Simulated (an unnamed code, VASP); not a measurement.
MgS in VASP and in the unnamed code

File INCAR:

```
SYSTEM = MgS
ALGO = Normal
EDIFF = 1E-7
EDIFFG = -0.002
ENCUT = 600
GGA = CA
GGA_COMPAT = .False.
IBRION = 2
ISIF = 3
ISMEAR = 0
LASPH = .True.
LCHARG = .False.
LREAL = .False.
LWAVE = .False.
NELM = 120
NELMIN = 4
NSW = 100
PREC = Accurate
SIGMA = 0.02
```

KPOINTS

```
k-points
0
Gamma
  8 8 8
  0 0 0
```

The input POSCAR:

```
MgS
1.0
    0.0000000000      2.5950000000      2.5950000000
    2.5950000000      0.0000000000      2.5950000000
    2.5950000000      2.5950000000      0.0000000000
Mg S
1 1
Direct
    0.0000000000      0.0000000000      0.0000000000
    0.5000000000      0.5000000000      0.5000000000
```

Input for the unnamed code:

```yaml
crystal:
  lattice:
    - [0.0, 2.595, 2.595]
    - [2.595, 0.0, 2.595]
    - [2.595, 2.595, 0.0]
  atoms:
    - { symbol: Mg, position: [0.0, 0.0, 0.0] }
    - { symbol: S, position: [0.5, 0.5, 0.5] }
basis:
  ecutwfc: 420
kpoints:
  mp_grid: { grid: [8, 8, 8] }
hamiltonian:
  xc: lda
  pseudopotentials: { kind: paw, paw: { folder: soft_1 } }
scf:
  occupations: { method: gaussian, width: 0.02 }
output:
  forces: true
  stress: true
  eigenvalues: true
relax:
  adjacent_minimum: "off"
  f_tol: 0.002
  max_steps: 80
  cell: { stress_tol: 0.02 }
```

Alike in both runs: task relaxation of cell and atoms; functional LDA; k mesh 8 × 8 × 8; occupations gaussian, width 0.02 eV; no spin polarisation.

|  | VASP | unnamed code |
| --- | --- | --- |
| version | VASP 6.6.1 | unnamed code |
| potentials or method | VASP PAW LDA potentials, release 64 (Mg, S), cutoff 600 eV | scalar-relativistic, plane waves, PAW |
| valence electrons in the cell | 8 | 16 |

VASP gave:

| Property | Result |
| --- | --- |
| gap on the k mesh at the Fermi level, each at its own relaxed structure (eV) | 2.66 |
| relaxed volume (Å³/atom) | 16.76 |
| relaxed cell length with the largest relative difference (Å) | 3.619 |

Question: What did the unnamed code give for the same quantities?

Answer: gap on the k mesh at the Fermi level, each at its own relaxed structure (eV): 2.65; relaxed volume (Å³/atom): 16.87; relaxed cell length with the largest relative difference (Å): 3.627.

LDA's correlation is that of Perdew and Zunger in VASP and of Perdew and Wang (1992) in the unnamed code. VASP's potentials hold 8 valence electrons a cell and the unnamed code's 16, so a difference there can come from the potentials and not from the codes.

How long it took:

|  | VASP | unnamed code |
| --- | --- | --- |
| wall time | not given | 1.2 s |
| run on | 1 core | 4 threads |
| processor | Intel Xeon 6975P-C | Intel Xeon Platinum 8488C (Sapphire Rapids) |
| launch command | `mpirun -np 1 vasp_std > vasp.out` | `dft run input.yaml --threads 4 --pin off --max-ram 10240MiB --backend cpu --events-out ev --progress --plain --runs-dir out` |

Each time is that of a single run on a host shared with other jobs, which can slow it. The unnamed code's time covers its whole relaxation, of 5 steps. The unnamed code was a development build.
